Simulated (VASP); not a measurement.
# Hf2Zr5B (F-43m) in VASP: further runs

Hf2Zr5B is run at these levels: PBE; tasks: single point.

Program: VASP 6.6.1. These are calculated values, not measurements. Logs are shortened: lines on timing, memory, paths and dates and some standing lists are left out, and cuts for length are marked.

## (1) The cell of the first run

Symmetry: F-43m, No. 216, cubic system. Conventional cell: a = 9.959 Å, b = 9.959 Å, c = 9.959 Å, α = 90.00°, β = 90.00°, γ = 90.00°. Within 2.7 Å of Zr (site symmetry 3m) lie 1 B at 2.02 Å and 1 Hf at 2.29 Å. Zr (site symmetry -43m) has 12 Zr at 4.11 Å and 4 B at 4.31 Å and 10 Hf at 4.31 to 4.98 Å within 5.4 Å. Within 3.0 Å of Hf (site symmetry -43m) lie 4 Zr at 2.29 Å. Within 5.5 Å of Hf (site symmetry -43m) lie 16 Zr at 4.16 to 4.31 Å and 4 Hf at 4.31 Å and 6 B at 4.98 Å. Within 2.7 Å of B (site symmetry -43m) lie 4 Zr at 2.02 Å.

The cell was generated, and may not be a known phase.

## (2) Single point, PBE

INCAR reads:

```
SYSTEM = Hf2Zr5B
ALGO = Normal
EDIFF = 1E-6
ENCUT = 500
GGA = PE
GGA_COMPAT = .FALSE.
ISIF = 2
ISMEAR = 0
LASPH = .TRUE.
LCHARG = .TRUE.
LELF = .TRUE.
LREAL = .FALSE.
LVHAR = .TRUE.
LWAVE = .FALSE.
NBANDS = 52
NELM = 120
PREC = Accurate
SIGMA = 0.2
```

KPOINTS reads:

```
k-points
0
G
  4 4 4
  0 0 0
```

POSCAR reads:

```
Hf2Zr5B
1.0
    0.0000000000      4.9795084750      4.9795084750
    4.9795084750      0.0000000000      4.9795084750
    4.9795084750      4.9795084750      0.0000000000
Zr Hf B
5 2 1
Direct
    0.1169853098      0.1169853098      0.1169853098
    0.1169853098      0.1169853098      0.6490440707
    0.1169853098      0.6490440707      0.1169853098
    0.6490440707      0.1169853098      0.1169853098
    0.7500000000      0.7500000000      0.7500000000
    0.2500000000      0.2500000000      0.2500000000
    0.5000000000      0.5000000000      0.5000000000
    0.0000000000      0.0000000000      0.0000000000
```

Potentials or basis: VASP PAW PBE potentials, release 64 (Zr_sv, Hf_pv, B).

Command:

```sh
$ cat potpaw_PBE.64/Zr_sv/POTCAR potpaw_PBE.64/Hf_pv/POTCAR potpaw_PBE.64/B/POTCAR > POTCAR
$ mpirun -np 1 vasp_std > vasp.out
```

OUTCAR:

```text
SYSTEM = Hf2Zr5B
   EDIFF = 1E-6
   ENCUT = 500
   GGA = PE
   ISIF = 2
   ISMEAR = 0
   LASPH = .TRUE.
   LREAL = .FALSE.
   NELM = 120
   PREC = Accurate

 ion  position               nearest neighbor table
   1  0.117  0.117  0.117-   8 2.02   6 2.29   4 3.30   2 3.30   3 3.30   2 3.75   4 3.75   3 3.75

   2  0.117  0.117  0.649-   8 2.02   6 2.29   4 3.30   1 3.30   3 3.30   3 3.75   4 3.75   1 3.75

   3  0.117  0.649  0.117-   8 2.02   6 2.29   4 3.30   1 3.30   2 3.30   4 3.75   2 3.75   1 3.75

   4  0.649  0.117  0.117-   8 2.02   6 2.29   3 3.30   1 3.30   2 3.30   3 3.75   2 3.75   1 3.75

   5  0.750  0.750  0.750-
   6  0.250  0.250  0.250-   1 2.29   2 2.29   3 2.29   4 2.29
   7  0.500  0.500  0.500-
   8  0.000  0.000  0.000-   2 2.02   3 2.02   4 2.02   1 2.02

  LATTYP: Found a face centered cubic cell.
 ALAT       =     9.9590169500

  Lattice vectors:

 A1 = (   0.0000000000,   4.9795084750,   4.9795084750)
 A2 = (   4.9795084750,   0.0000000000,   4.9795084750)
 A3 = (   4.9795084750,   4.9795084750,   0.0000000000)

Analysis of symmetry for initial positions (statically):
=====================================================================
 Subroutine PRICEL returns:
 Original cell was already a primitive cell.

 Routine SETGRP: Setting up the symmetry group for a
 face centered cubic supercell.

 Subroutine GETGRP returns: Found 24 space group operations
 (whereof 24 operations were pure point group operations)
 out of a pool of 48 trial point group operations.

The static configuration has the point symmetry T_d .

Analysis of symmetry for dynamics (positions and initial velocities):
=====================================================================
 Subroutine PRICEL returns:
 Original cell was already a primitive cell.

 Routine SETGRP: Setting up the symmetry group for a
 face centered cubic supercell.

 Subroutine GETGRP returns: Found 24 space group operations
 (whereof 24 operations were pure point group operations)
 out of a pool of 48 trial point group operations.

The dynamic configuration has the point symmetry T_d .

 Subroutine INISYM returns: Found 24 space group operations
 (whereof 24 operations are pure point group operations),
 and found     1 'primitive' translations

----------------------------------------------------------------------------------------

                                     Primitive cell

  volume of cell :     246.9389

  direct lattice vectors                    reciprocal lattice vectors
     0.000000000  4.979508475  4.979508475    -0.100411517  0.100411517  0.100411517
     4.979508475  0.000000000  4.979508475     0.100411517 -0.100411517  0.100411517
     4.979508475  4.979508475  0.000000000     0.100411517  0.100411517 -0.100411517

  length of vectors
     7.042088419  7.042088419  7.042088419     0.173917849  0.173917849  0.173917849

  position of ions in fractional coordinates (direct lattice)
     0.116985310  0.116985310  0.116985310
     0.116985310  0.116985310  0.649044071
     0.116985310  0.649044071  0.116985310
     0.649044071  0.116985310  0.116985310
     0.750000000  0.750000000  0.750000000
     0.250000000  0.250000000  0.250000000
     0.500000000  0.500000000  0.500000000
     0.000000000  0.000000000  0.000000000

  ion indices of the primitive-cell ions
   primitive index   ion index
                 1           1
                 2           2
                 3           3
                 4           4
                 5           5
                 6           6
                 7           7
                 8           8

----------------------------------------------------------------------------------------

 KPOINTS: k-points

Automatic generation of k-mesh.
 Grid dimensions read from file:
 generate k-points for:    4    4    4

 Generating k-lattice:

  Cartesian coordinates                     Fractional coordinates (reciprocal lattice)
    -0.025102879  0.025102879  0.025102879     0.250000000  0.000000000  0.000000000
     0.025102879 -0.025102879  0.025102879     0.000000000  0.250000000  0.000000000
     0.025102879  0.025102879 -0.025102879     0.000000000  0.000000000  0.250000000

  Length of vectors
     0.043479462  0.043479462  0.043479462

  Shift w.r.t. Gamma in fractional coordinates (k-lattice)
     0.000000000  0.000000000  0.000000000

 Subroutine IBZKPT returns following result:
 ===========================================

 Found      8 irreducible k-points:

 Following reciprocal coordinates:
            Coordinates               Weight
  0.000000  0.000000  0.000000      1.000000
  0.250000  0.000000  0.000000      8.000000
  0.500000  0.000000  0.000000      4.000000
  0.250000  0.250000  0.000000      6.000000
  0.500000  0.250000  0.000000     24.000000
 -0.250000  0.250000  0.000000     12.000000
  0.500000  0.500000  0.000000      3.000000
 -0.250000  0.500000  0.250000      6.000000
   k-points           NKPTS =      8   k-points in BZ     NKDIM =      8   number of bands    NBANDS=     52
   number of dos      NEDOS =    301   number of ions     NIONS =      8
   total plane-waves  NPLWV = 157464
   dimension x,y,z NGX =    54 NGY =   54 NGZ =   54
   dimension x,y,z NGXF=   108 NGYF=  108 NGZF=  108
   ions per type =               5   2   1
   NGX,Y,Z   is equivalent  to a cutoff of  12.75, 12.75, 12.75 a.u.
   NGXF,Y,Z  is equivalent  to a cutoff of  25.50, 25.50, 25.50 a.u.
 SYSTEM =  Hf2Zr5B
   PREC   = accura    normal or accurate (medium, high low for compatibility)
   ISTART =      0    job   : 0-new  1-cont  2-samecut
   ICHARG =      2    charge: 1-file 2-atom 10-const
   ISPIN  =      1    spin polarized calculation?
   LNONCOLLINEAR =      F non collinear calculations
   LSORBIT =      F    spin-orbit coupling
   LASPH  =      T    aspherical Exc in radial PAW
   ENCUT  =  500.0 eV  36.75 Ry    6.06 a.u.  12.84 12.84 12.84*2*pi/ulx,y,z
   NELM   =    120;   NELMIN=  2; NELMDL= -5     # of ELM steps
   EDIFF  = 0.1E-05   stopping-criterion for ELM
   LREAL  =      F    real-space projection
   EDIFFG = 0.1E-04   stopping-criterion for IOM
   NSW    =      0    number of steps for IOM
   IBRION =     -1    ionic relax: 0-MD 1-quasi-New 2-CG
   NFREE  =      0    steps in history (QN), initial steepest desc. (CG)
   ISIF   =      2    stress and relaxation
   ISYM   =      2    0-nonsym 1-usesym 2-fastsym
   POTIM  = 0.5000    time-step for ionic-motion
   TEBEG  =    0.0;   TEEND  =   0.0 temperature during run
   PSTRESS=    0.0 pullay stress
   NELECT =      83.0000    total number of electrons
   NUPDOWN=      -1.0000    fix difference up-down
   EMIN   =  10.00;   EMAX   =-10.00  energy-range for DOS
   EFERMI =   0.00;   METHOD = LEGACY
   ISMEAR =     0;   SIGMA  =   0.20  broadening in eV -4-tet -1-fermi 0-gaus
   EFERMI_NEDOS =   21; number of points for ismear=-14 and -15
   IALGO  =     38    algorithm
   IMIX   =      4    mixing-type and parameters
     AMIX     =   0.40;   BMIX     =  1.00
     AMIX_MAG =   1.60;   BMIX_MAG =  1.00
  volume/ion in A,a.u.               =      30.87       208.30
  Fermi-wavevector in a.u.,A,eV,Ry     =   1.138250  2.150981 17.627891  1.295613
  Thomas-Fermi vector in A             =   2.274955
   LORBIT       =      0    0 simple, 1 ext, 2 COOP (PROOUT), +10 PAW based schemes
   GGA     = PE    functional components
   LHFCALC =     F    Hartree Fock is set to
   AEXX    =    0.0000 exact exchange contribution
   IVDW    =     0    specifies the selected vdW correction
   LEPSILON=     F    determine dielectric tensor
   LRPA    =     F    only Hartree local field effects (RPA)
 non-spin polarized calculation
 Gauss-broadening in eV      SIGMA  =   0.20
  energy-cutoff  :      500.00
  volume of cell :      246.94
 maximum number of plane-waves:      6314
 NGX is ok and might be reduce to    54

 number of electron      83.0000001 magnetization

 Free energy of the ion-electron system (eV)
  ---------------------------------------------------
  ext. energy  EPLUGINS =         0.00000000
  ---------------------------------------------------
  free energy    TOTEN  =       -52.61984216 eV

  energy without entropy =      -52.37121543  energy(sigma->0) =      -52.49552879

 E-fermi :   4.1421     XC(G=0):  -9.2328

 val. band max:        4.1031933074   @ k =   0.5000   0.5000   0.0000
 cond. band min:       4.1809240238   @ k =  -0.2500   0.5000   0.2500
 fundamental gap:      0.0777307164
 Fermi energy:         4.1421382152

 k-point     1 :       0.0000    0.0000    0.0000
  band No.  band energies     occupation
      1     -46.2981      2.00000
      2     -44.8272      2.00000
      3     -44.8179      2.00000
      4     -44.8179      2.00000
      5     -44.8179      2.00000
      6     -28.3324      2.00000
[... 44 lines left out ...]
     51       5.8032      0.00000
     52       6.3241      0.00000

 k-point     2 :       0.2500    0.0000    0.0000
  band No.  band energies     occupation
      1     -46.2981      2.00000
      2     -44.8423      2.00000
      3     -44.8180      2.00000
      4     -44.8180      2.00000
      5     -44.8027      2.00000
      6     -28.3324      2.00000
[... 44 lines left out ...]
     51       6.1083      0.00000
     52       6.1097      0.00000

 k-point     3 :       0.5000    0.0000    0.0000
  band No.  band energies     occupation
      1     -46.2981      2.00000
      2     -44.8500      2.00000
      3     -44.8180      2.00000
      4     -44.8180      2.00000
      5     -44.7949      2.00000
      6     -28.3324      2.00000
[... 44 lines left out ...]
     51       5.6504      0.00000
     52       5.7314      0.00000
[... 166 lines left out ...]
 k-point     7 :       0.5000    0.5000    0.0000
  band No.  band energies     occupation
      1     -46.2981      2.00000
      2     -44.8542      2.00000
      3     -44.8180      2.00000
      4     -44.8180      2.00000
      5     -44.7907      2.00000
      6     -28.3324      2.00000
[... 44 lines left out ...]
     51       5.5634      0.00000
     52       5.7926      0.00000

 k-point     8 :      -0.2500    0.5000    0.2500
  band No.  band energies     occupation
      1     -46.2981      2.00000
      2     -44.8542      2.00000
      3     -44.8180      2.00000
      4     -44.8180      2.00000
      5     -44.7907      2.00000
      6     -28.3324      2.00000
[... 44 lines left out ...]
     51       5.6868      0.00000
     52       5.7134      0.00000

------------------------ aborting loop because EDIFF is reached ----------------------------------------

  FORCE on cell =-STRESS in cart. coord.  units (eV):
  Direction    XX          YY          ZZ          XY          YZ          ZX
  --------------------------------------------------------------------------------------
  -------------------------------------------------------------------------------------
  Total        1.2574693      1.2574693      1.2574693     -0.0000000      0.0000000      0.0000000
  in kB        8.1586544      8.1586544      8.1586544     -0.0000000      0.0000000      0.0000000
  external PRESSURE =       8.1586544 kB  Pullay stress =       0.0000000 kB

 VOLUME and BASIS-vectors are now :
 -----------------------------------------------------------------------------
  energy-cutoff  :      500.00
  volume of cell :      246.94
      direct lattice vectors                 reciprocal lattice vectors
     0.000000000  4.979508475  4.979508475    -0.100411517  0.100411517  0.100411517
     4.979508475  0.000000000  4.979508475     0.100411517 -0.100411517  0.100411517
     4.979508475  4.979508475  0.000000000     0.100411517  0.100411517 -0.100411517

 POSITION                                       TOTAL-FORCE (eV/Angst)
 -----------------------------------------------------------------------------------
      1.16506      1.16506      1.16506        -0.058223     -0.058223     -0.058223
      3.81445      3.81445      1.16506         0.058223      0.058223     -0.058223
      3.81445      1.16506      3.81445         0.058223     -0.058223      0.058223
      1.16506      3.81445      3.81445        -0.058223      0.058223      0.058223
      7.46926      7.46926      7.46926         0.000000      0.000000      0.000000
      2.48975      2.48975      2.48975         0.000000      0.000000      0.000000
      4.97951      4.97951      4.97951         0.000000      0.000000      0.000000
      0.00000      0.00000      0.00000        -0.000000      0.000000      0.000000
 -----------------------------------------------------------------------------------
    total drift:                               -0.000002     -0.000002     -0.000002

  FREE ENERGIE OF THE ION-ELECTRON SYSTEM (eV)
  ---------------------------------------------------
  free  energy   TOTEN  =       -52.6198421576 eV

  energy  without entropy=      -52.3712154282  energy(sigma->0) =      -52.49552879
```

Run time: 5.2 min. Hardware: 1 thread of Intel Xeon 8481C, shared host; peak memory 0.45 GiB.

What came out:

```yaml
Free_energy: -52.6198 eV
Pressure: 0.8 GPa
Largest_force: 0.101 eV/Å
Band_gap_on_the_k_mesh: zero (an odd number of electrons rules out a gap without spin polarisation)
```

Forces in eV/Å, atoms in the order of the input:
```
Zr  -0.058 -0.058 -0.058
Zr   0.058  0.058 -0.058
Zr   0.058 -0.058  0.058
Zr  -0.058  0.058  0.058
Zr   0.000  0.000  0.000
Hf   0.000  0.000  0.000
Hf   0.000  0.000  0.000
B    0.000  0.000  0.000
```

Levels at points of the mesh, in eV from the Fermi level:
```tsv
k point	band 39	band 40	band 41	band 42	band 43	band 44	band 45	band 46
(0.00, 0.00, 0.00)	-0.88	-0.14	-0.14	0.10	0.10	0.10	0.42	0.84
(0.50, 0.00, 0.00)	-0.41	-0.20	-0.20	-0.08	0.33	0.33	0.68	0.74
(0.50, 0.50, 0.00)	-0.37	-0.21	-0.21	-0.04	0.22	0.22	0.39	0.83
```

Caveat: spin-orbit coupling is left out, which moves the levels of the heavy elements.

## (3) Single point, PBE

This run uses another cell than the first one, of 30.10 Å³/atom.

INCAR reads:

```
SYSTEM = Hf2Zr5B
  PREC = Accurate
  ENCUT = 500
  EDIFF = 1E-6
  ISMEAR = 0
  SIGMA = 0.2
  LREAL = .FALSE.
  LASPH = .TRUE.
  NELM = 120
  ALGO = Normal
  ISIF = 2
  LWAVE = .FALSE.
  LCHARG = .TRUE.
  GGA = PE
  LELF = .TRUE.
  LVHAR = .TRUE.
  NBANDS = 52
  GGA_COMPAT = .FALSE.
```

KPOINTS reads:

```
regular mesh
0
G
  4 4 4
  0 0 0
```

POSCAR reads:

```
Hf2Zr5B
1.0
    0.0000000000      4.9379744398      4.9379744398
    4.9379744398      0.0000000000      4.9379744398
    4.9379744398      4.9379744398      0.0000000000
Zr Hf B
5 2 1
Direct
    0.1319556297      0.1319556297      0.1319556297
    0.1319556297      0.1319556297      0.6041331110
    0.1319556297      0.6041331110      0.1319556297
    0.6041331110      0.1319556297      0.1319556297
    0.0000000000      0.0000000000      0.0000000000
    0.7500000000      0.7500000000      0.7500000000
    0.5000000000      0.5000000000      0.5000000000
    0.2500000000      0.2500000000      0.2500000000
```

Potentials or basis: VASP PAW PBE potentials, release 64 (Zr_sv, Hf_pv, B).

Command:

```sh
$ cat potpaw_PBE.64/Zr_sv/POTCAR potpaw_PBE.64/Hf_pv/POTCAR potpaw_PBE.64/B/POTCAR > POTCAR
$ mpirun -np 1 vasp_std > vasp.out
```

Wall time 6.6 min (1 thread of Intel Xeon (Emerald Rapids), shared host); peak memory 0.44 GiB.

It converged, with:

| Quantity | Value |
| --- | --- |
| Free energy | -53.1357 eV |
| Pressure | 0.7 GPa |
| Largest force | 0.137 eV/Å |
| Band gap on the k mesh | zero (an odd number of electrons rules out a gap without spin polarisation) |

Forces on the atoms (eV/Å):
```
Zr   0.079  0.079  0.079
Zr  -0.079 -0.079  0.079
Zr  -0.079  0.079 -0.079
Zr   0.079 -0.079 -0.079
Zr   0.000  0.000  0.000
Hf   0.000  0.000  0.000
Hf   0.000  0.000  0.000
B    0.000  0.000  0.000
```

Levels at points of the mesh, in eV from the Fermi level:
```tsv
k point	band 39	band 40	band 41	band 42	band 43	band 44
(0.00, 0.00, 0.00)	-1.07	-0.18	-0.18	0.13	0.13	0.13
(0.50, 0.00, 0.00)	-0.53	-0.29	-0.29	0.34	0.34	0.54
(0.50, 0.50, 0.00)	-0.53	-0.28	-0.28	-0.12	0.10	0.10
```

Caveat: spin-orbit coupling is left out, which moves the levels of the heavy elements.

The gap in the log of VASP goes by the Fermi energy; the results here count the filled bands.